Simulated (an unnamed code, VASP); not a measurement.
# One calculation of AlBSb2, two programs

The input POSCAR:

```
AlBSb2
1.0
    4.0064826178      0.0000000000      0.0000000000
    0.0000000000      4.0064826178      0.0000000000
    0.0000000000      0.0000000000      5.8800652909
B Sb Al
1 2 1
Direct
    0.0000000000      0.0000000000      0.0000000000
    0.0000000000      0.5000000000      0.2148476448
    0.5000000000      0.0000000000      0.7851523552
    0.5000000000      0.5000000000      0.5000000000
```

INCAR.step1

```
ALGO     = Normal         # electronic algorithm
EDIFF    = 1E-4           # SCF threshold, eV
ENCUT    = 520            # plane-wave cutoff, eV
GGA      = PE             # functional
ISMEAR   = -1             # smearing method
LASPH    = True           # aspherical terms in the spheres
LCHARG   = False          # write CHGCAR
LREAL    = False          # projectors in reciprocal space
LWAVE    = True           # write WAVECAR
NBANDS   = 16             # bands
NELM     = 60             # most SCF steps
PREC     = Accurate       # precision mode
SIGMA    = 0.02           # smearing width, eV
```

INCAR.step2

```
ALGO     = Normal         # electronic algorithm
EDIFF    = 1E-7           # SCF threshold, eV
ENCUT    = 520            # plane-wave cutoff, eV
ISIF     = 2              # what is computed and relaxed
ISMEAR   = -1             # smearing method
ISTART   = 1            
LASPH    = True           # aspherical terms in the spheres
LCHARG   = False          # write CHGCAR
LMIXTAU  = True         
LREAL    = False          # projectors in reciprocal space
LWAVE    = False          # write WAVECAR
METAGGA  = R2SCAN         # meta-GGA
NBANDS   = 16             # bands
NELM     = 60             # most SCF steps
PREC     = Accurate       # precision mode
SIGMA    = 0.02           # smearing width, eV
```

File KPOINTS:

```
k-points
0
Gamma
  6 6 4
```

Input for the unnamed code:

```yaml
crystal:
  lattice:
    - [4.0064826178, 0.0, 0.0]
    - [0.0, 4.0064826178, 0.0]
    - [0.0, 0.0, 5.8800652909]
  atoms:
    - { symbol: B, position: [0.0, 0.0, 0.0] }
    - { symbol: Sb, position: [0.0, 0.5, 0.2148476448] }
    - { symbol: Al, position: [0.5, 0.5, 0.5] }
    - { symbol: Sb, position: [0.5, 0.0, 0.7851523552] }
kpoints:
  mp_grid: { grid: [6, 6, 4] }
  band_path:
    path:
      - [0.0, 0.0, 0.0]
      - [0.0, 0.5, 0.0]
      - [0.5, 0.5, 0.0]
      - [0.0, 0.0, 0.5]
      - [0.0, 0.5, 0.5]
      - [0.5, 0.5, 0.5]
    npoints: 1
hamiltonian:
  xc: r2scan
scf:
  occupations: { method: fermi_dirac, width: 0.02 }
  n_extra_bands: 5
output:
  forces: true
  stress: true
  eigenvalues: true
```

Alike in both runs: task single point; functional r2SCAN; k mesh 6 × 6 × 4; occupations fermi-dirac, width 0.02 eV; no spin polarisation.

|  | VASP | unnamed code |
| --- | --- | --- |
| version | VASP 6.6.1 | unnamed code |
| potentials or method | VASP PAW PBE potentials, release 64 (B, Sb, Al) | plane waves, PAW |
| plane-wave cutoff (eV) | 520 | 500 |
| valence electrons in the cell | 16 | 36 |

The unnamed code gave:

```
pressure (GPa)                     : 0.0
rms of the force components (eV/Å) : 0.001
```

Task: Which values does VASP return?

Result: Pressure (GPa): 0.3; rms of the force components (eV/Å): 0.004.

VASP's potentials were made for PBE, not for r2SCAN. With one functional, cell and mesh, what is left measures potentials, basis and numerics. VASP's potentials hold 16 valence electrons a cell and the unnamed code's 36, so a difference there can come from the potentials and not from the codes.

Spin-orbit coupling is off throughout.

Cost of the runs:

|  | unnamed code | VASP |
| --- | --- | --- |
| wall time | 9.8 s | not given |
| run on | 2 threads | 1 core |
| processor | Arm Neoverse V1 | AMD EPYC 9R45 (Zen 5) |
| launch command | `dft run input.yaml --threads 2 --pin off --max-ram 2764MiB --backend cpu --events-out ev --progress --plain --runs-dir out` | `mpirun -np 1 vasp_std > vasp.out` |

Each run was timed once on a shared host, so it is rough. A run may also have computed things that aren't shown. The unnamed code was a development build. These times show the scale of the cost.
